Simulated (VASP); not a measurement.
# Ca (Cmcm) in VASP: electric field gradients with PBEsol

Aim: the electric field gradients of Ca with PBEsol.

Everything below comes from runs of VASP 6.6.1. Logs are shortened: lines on timing, memory, paths and dates and some standing lists are left out, and cuts for length are marked.

## (1) The cell of the first run

Symmetry: Cmcm, No. 63, orthorhombic system. The conventional cell has a = 3.943 Å, b = 6.791 Å, c = 6.509 Å, α = 90.00°, β = 90.00°, γ = 90.00°. Ca (site symmetry m2m) has 12 Ca at 3.93 to 3.98 Å within 5.2 Å.

## (2) Electric field gradients, PBEsol

Contents of INCAR:

```
  ALGO = Normal
  EDIFF = 1E-8
  ENCUT = 520
  GGA = PS
  ISIF = 2
  ISMEAR = -1
  LASPH = True
  LCHARG = False
  LEFG = True
  LREAL = False
  LWAVE = False
  NBANDS = 17
  NELM = 100
  PREC = Accurate
  SIGMA = 0.05
```

Contents of KPOINTS:

```
k-points
0
Gamma
  15 15 8
```

Contents of POSCAR:

```
Ca
1.0
    1.9712759950     -3.3954901800      0.0000000000
    1.9712759950      3.3954901800      0.0000000000
    0.0000000000      0.0000000000      6.5091117400
Ca
2
Direct
    0.8355866000      0.1644134000      0.2500000000
    0.1644134000      0.8355866000      0.7500000000
```

Potentials or basis: VASP PAW PBE potentials, release 64 (Ca_sv).

Launch:

```
$ cat potpaw_PBE.64/Ca_sv/POTCAR > POTCAR
$ mpirun -np 1 vasp_std > vasp.out
```

OUTCAR:

```text
EDIFF = 1E-8
   ENCUT = 520
   GGA = PS
   ISIF = 2
   ISMEAR = -1
   LASPH = True
   LREAL = False
   NELM = 100
   PREC = Accurate

 ion  position               nearest neighbor table
   1  0.836  0.164  0.250-
   2  0.164  0.836  0.750-

  LATTYP: Found a base centered orthorhombic cell.
 ALAT       =     3.9425519900
 B/A-ratio  =     1.7224834009
 C/A-ratio  =     1.6509894496

  Lattice vectors:

 A1 = (   1.9712759950,  -3.3954901800,   0.0000000000)
 A2 = (   1.9712759950,   3.3954901800,   0.0000000000)
 A3 = (   0.0000000000,   0.0000000000,   6.5091117400)

Analysis of symmetry for initial positions (statically):
=====================================================================
 Subroutine PRICEL returns:
 Original cell was already a primitive cell.

 Routine SETGRP: Setting up the symmetry group for a
 base centered orthorhombic supercell.

 Subroutine GETGRP returns: Found  8 space group operations
 (whereof  4 operations were pure point group operations)
 out of a pool of  8 trial point group operations.

The static configuration has the point symmetry C_2h.
 The point group associated with its full space group is D_2h.

Analysis of symmetry for dynamics (positions and initial velocities):
=====================================================================
 Subroutine PRICEL returns:
 Original cell was already a primitive cell.

 Routine SETGRP: Setting up the symmetry group for a
 base centered orthorhombic supercell.

 Subroutine GETGRP returns: Found  8 space group operations
 (whereof  4 operations were pure point group operations)
 out of a pool of  8 trial point group operations.

The dynamic configuration has the point symmetry C_2h.
 The point group associated with its full space group is D_2h.

 Subroutine INISYM returns: Found  8 space group operations
 (whereof  4 operations are pure point group operations),
 and found     1 'primitive' translations

----------------------------------------------------------------------------------------

                                     Primitive cell

  volume of cell :      87.1368

  direct lattice vectors                    reciprocal lattice vectors
     1.971275995 -3.395490180  0.000000000     0.253642819 -0.147254144  0.000000000
     1.971275995  3.395490180  0.000000000     0.253642819  0.147254144  0.000000000
     0.000000000  0.000000000  6.509111740     0.000000000  0.000000000  0.153630793

  length of vectors
     3.926230076  3.926230076  6.509111740     0.293289043  0.293289043  0.153630793

  position of ions in fractional coordinates (direct lattice)
     0.835586600  0.164413400  0.250000000
     0.164413400  0.835586600  0.750000000

  ion indices of the primitive-cell ions
   primitive index   ion index
                 1           1
                 2           2

----------------------------------------------------------------------------------------

 KPOINTS: k-points

Automatic generation of k-mesh.
 Grid dimensions read from file:
 generate k-points for:   15   15    8

 Generating k-lattice:

  Cartesian coordinates                     Fractional coordinates (reciprocal lattice)
     0.016909521 -0.009816943  0.000000000     0.066666667  0.000000000  0.000000000
     0.016909521  0.009816943  0.000000000     0.000000000  0.066666667  0.000000000
     0.000000000  0.000000000  0.019203849     0.000000000  0.000000000  0.125000000

  Length of vectors
     0.019552603  0.019552603  0.019203849

  Shift w.r.t. Gamma in fractional coordinates (k-lattice)
     0.000000000  0.000000000  0.000000000

 Subroutine IBZKPT returns following result:
 ===========================================

 Found    320 irreducible k-points:

 Following reciprocal coordinates:
            Coordinates               Weight
  0.000000  0.000000  0.000000      1.000000
  0.066667 -0.000000  0.000000      4.000000
  0.133333  0.000000  0.000000      4.000000
  0.200000 -0.000000  0.000000      4.000000
  0.266667  0.000000  0.000000      4.000000
  0.333333 -0.000000  0.000000      4.000000
[... 16 lines left out ...]
  0.133333  0.133333  0.000000      2.000000
  0.200000  0.133333  0.000000      4.000000
 [... further k-points ...]
   k-points           NKPTS =    320   k-points in BZ     NKDIM =    320   number of bands    NBANDS=     17
   number of dos      NEDOS =    301   number of ions     NIONS =      2
   total plane-waves  NPLWV =  43200
   dimension x,y,z NGX =    30 NGY =   30 NGZ =   48
   dimension x,y,z NGXF=    60 NGYF=   60 NGZF=   96
   ions per type =               2
   NGX,Y,Z   is equivalent  to a cutoff of  12.70, 12.70, 12.26 a.u.
   NGXF,Y,Z  is equivalent  to a cutoff of  25.41, 25.41, 24.52 a.u.
 SYSTEM =  unknown system
   PREC   = accura    normal or accurate (medium, high low for compatibility)
   ISTART =      0    job   : 0-new  1-cont  2-samecut
   ICHARG =      2    charge: 1-file 2-atom 10-const
   ISPIN  =      1    spin polarized calculation?
   LNONCOLLINEAR =      F non collinear calculations
   LSORBIT =      F    spin-orbit coupling
   LASPH  =      T    aspherical Exc in radial PAW
   ENCUT  =  520.0 eV  38.22 Ry    6.18 a.u.   7.30  7.30 12.10*2*pi/ulx,y,z
   NELM   =    100;   NELMIN=  2; NELMDL= -5     # of ELM steps
   EDIFF  = 0.1E-07   stopping-criterion for ELM
   LREAL  =      F    real-space projection
   EDIFFG = 0.1E-06   stopping-criterion for IOM
   NSW    =      0    number of steps for IOM
   IBRION =     -1    ionic relax: 0-MD 1-quasi-New 2-CG
   NFREE  =      0    steps in history (QN), initial steepest desc. (CG)
   ISIF   =      2    stress and relaxation
   ISYM   =      2    0-nonsym 1-usesym 2-fastsym
   POTIM  = 0.5000    time-step for ionic-motion
   TEBEG  =    0.0;   TEEND  =   0.0 temperature during run
   PSTRESS=    0.0 pullay stress
   NELECT =      20.0000    total number of electrons
   NUPDOWN=      -1.0000    fix difference up-down
   EMIN   =  10.00;   EMAX   =-10.00  energy-range for DOS
   EFERMI =   0.00;   METHOD = LEGACY
   ISMEAR =    -1;   SIGMA  =   0.05  broadening in eV -4-tet -1-fermi 0-gaus
   EFERMI_NEDOS =   21; number of points for ismear=-14 and -15
   IALGO  =     38    algorithm
   IMIX   =      4    mixing-type and parameters
     AMIX     =   0.40;   BMIX     =  1.00
     AMIX_MAG =   1.60;   BMIX_MAG =  1.00
  volume/ion in A,a.u.               =      43.57       294.01
  Fermi-wavevector in a.u.,A,eV,Ry     =   1.002346  1.894159 13.669737  1.004697
  Thomas-Fermi vector in A             =   2.134827
   LORBIT       =      0    0 simple, 1 ext, 2 COOP (PROOUT), +10 PAW based schemes
   GGA     = PS    functional components
   LHFCALC =     F    Hartree Fock is set to
   AEXX    =    0.0000 exact exchange contribution
   IVDW    =     0    specifies the selected vdW correction
   LEPSILON=     F    determine dielectric tensor
   LRPA    =     F    only Hartree local field effects (RPA)
 non-spin polarized calculation
  energy-cutoff  :      520.00
  volume of cell :       87.14
 maximum number of plane-waves:      2380
 NGX is ok and might be reduce to    30

 number of electron      20.0000001 magnetization

 Free energy of the ion-electron system (eV)
  ---------------------------------------------------
  ext. energy  EPLUGINS =         0.00000000
  ---------------------------------------------------
  free energy    TOTEN  =        -4.25092945 eV

  energy without entropy =       -4.23090411  energy(sigma->0) =       -4.24091678

 E-fermi :   1.8266     XC(G=0):  -7.7090

 val. band max:        1.8254098340   @ k =   0.4000   0.3333   0.3750
 cond. band min:       1.8291281119   @ k =   0.4667   0.2667   0.2500
 fundamental gap:      0.0037182778
 Fermi energy:         1.8266099678

 k-point     1 :       0.0000    0.0000    0.0000
  band No.  band energies     occupation
      1     -40.1388      2.00000
      2     -40.1276      2.00000
      3     -21.2509      2.00000
      4     -21.1537      2.00000
      5     -21.1519      2.00000
      6     -21.1367      2.00000
[... 9 lines left out ...]
     16       4.3672      0.00000
     17       4.7607      0.00000
[... 441 lines left out ...]
 k-point    24 :       0.2000    0.1333    0.0000
  band No.  band energies     occupation
      1     -40.1317      2.00000
      2     -40.1242      2.00000
      3     -21.2227      2.00000
      4     -21.2068      2.00000
      5     -21.2000      2.00000
      6     -21.1723      2.00000
[... 9 lines left out ...]
     16       4.6420      0.00000
     17       4.9553      0.00000

 [... further k-points ...]

------------------------ aborting loop because EDIFF is reached ----------------------------------------

  FORCE on cell =-STRESS in cart. coord.  units (eV):
  Direction    XX          YY          ZZ          XY          YZ          ZX
  --------------------------------------------------------------------------------------
  -------------------------------------------------------------------------------------
  Total       -0.6049351     -0.4831076     -0.6581755      0.0000000      0.0000000      0.0000000
  in kB      -11.1228926     -8.8828604    -12.1018190      0.0000000      0.0000000      0.0000000
  external PRESSURE =     -10.7025240 kB  Pullay stress =       0.0000000 kB

 VOLUME and BASIS-vectors are now :
 -----------------------------------------------------------------------------
  energy-cutoff  :      520.00
  volume of cell :       87.14
      direct lattice vectors                 reciprocal lattice vectors
     1.971275995 -3.395490180  0.000000000     0.253642819 -0.147254144  0.000000000
     1.971275995  3.395490180  0.000000000     0.253642819  0.147254144  0.000000000
     0.000000000  0.000000000  6.509111740     0.000000000  0.000000000  0.153630793

 POSITION                                       TOTAL-FORCE (eV/Angst)
 -----------------------------------------------------------------------------------
      1.97128     -2.27896      1.62728         0.000000      0.015576     -0.000000
      1.97128      2.27896      4.88183         0.000000     -0.015576      0.000000
 -----------------------------------------------------------------------------------
    total drift:                                0.000000     -0.000000      0.000000

  FREE ENERGIE OF THE ION-ELECTRON SYSTEM (eV)
  ---------------------------------------------------
  free  energy   TOTEN  =        -4.2509294486 eV

  energy  without entropy=       -4.2309041065  energy(sigma->0) =       -4.24091678

 Electric field gradients (V/A^2)
---------------------------------------------------------------------
 ion       V_xx      V_yy      V_zz      V_xy      V_xz      V_yz
---------------------------------------------------------------------
   1       1.575     2.448    -4.024    -0.000     0.000    -0.000
   2       1.575     2.448    -4.024    -0.000    -0.000     0.000
---------------------------------------------------------------------

 Electric field gradients after diagonalization (V/A^2)
 (convention: |V_zz| > |V_xx| > |V_yy|)
----------------------------------------------------------------------
 ion       V_xx      V_yy      V_zz     asymmetry (V_yy - V_xx)/ V_zz
----------------------------------------------------------------------
   1       2.448     1.575    -4.024       0.217
   2       2.448     1.575    -4.024       0.217
----------------------------------------------------------------------

           NMR quadrupolar parameters

 Cq : quadrupolar parameter    Cq=e*Q*V_zz/h
 eta: asymmetry parameters     (V_yy - V_xx)/ V_zz
 Q  : nuclear electric quadrupole moment in mb (millibarn)
----------------------------------------------------------------------
 ion       Cq(MHz)       eta       Q (mb)
----------------------------------------------------------------------
   1      -0.010       0.217       1.000
   2      -0.010       0.217       1.000
----------------------------------------------------------------------
```

Wall time 19 min (1 thread of AMD EPYC 7R13, shared host); peak memory 0.47 GiB.

Results:

```yaml
Free_energy: -4.2509 eV
Pressure: -1.1 GPa
Largest_force: 0.016 eV/Å
Band_gap_on_the_k_mesh: zero (bands 10 and 11 overlap by 0.49 eV)
Largest_electric_field_gradient_by_atom: Ca -4.0 V/Å²
```

Forces in eV/Å, atoms in the order of the input:
```
Ca   0.000  0.016  0.000
Ca   0.000 -0.016  0.000
```

Electric field gradients, principal values (V/Å²):
| atom | least | middle | greatest (by size) |
| --- | --- | --- | --- |
| 1 Ca | 1.575 | 2.448 | -4.024 |
| 2 Ca | 1.575 | 2.448 | -4.024 |

Caveat: without QUAD_EFG the Cq values of the log hold for a quadrupole moment of 1 mb, not for the nuclei; the PAW data sets were made with another functional, which shifts forces and pressure a little.
